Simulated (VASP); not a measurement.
## C: single point with r2SCAN+D3(BJ)

System: C, a slab with vacuum.

```
C
1.0
     2.41459    0.00000    0.00000
    -1.20729    2.09109    0.00000
     0.00000    0.00000   23.72483
C
4
Direct
  0.00000 0.00000 0.57047
  0.00000 0.00000 0.42953
  0.33333 0.66667 0.42952
  0.66667 0.33333 0.57047
```

```yaml
Program: VASP 6.6.1
Task: single point
Functional: r2SCAN
Dispersion: D3(BJ)
Potentials_or_basis: VASP PAW PBE potentials, release 64 (C)
Cutoff: 660 eV
k_mesh: 11 × 11 × 1
Occupations: fermi-dirac, width 0.1 eV
Spin: no spin polarisation
```

```json
{
 "Largest force": "0.008 eV/Å",
 "Dispersion energy per atom": "-0.052 eV"
}
```

Forces on the atoms (eV/Å):
```
C    0.000  0.000  0.008
C    0.000  0.000 -0.008
C    0.000  0.000 -0.007
C    0.000  0.000  0.007
```

Wall time 4.8 min on 1 thread of Intel Xeon 8481C, with other jobs on the host, peak memory 0.29 GiB.

Caveat: there is no dipole correction, which matters where the two faces differ; the PAW data sets were made with another functional, which shifts forces and pressure a little.
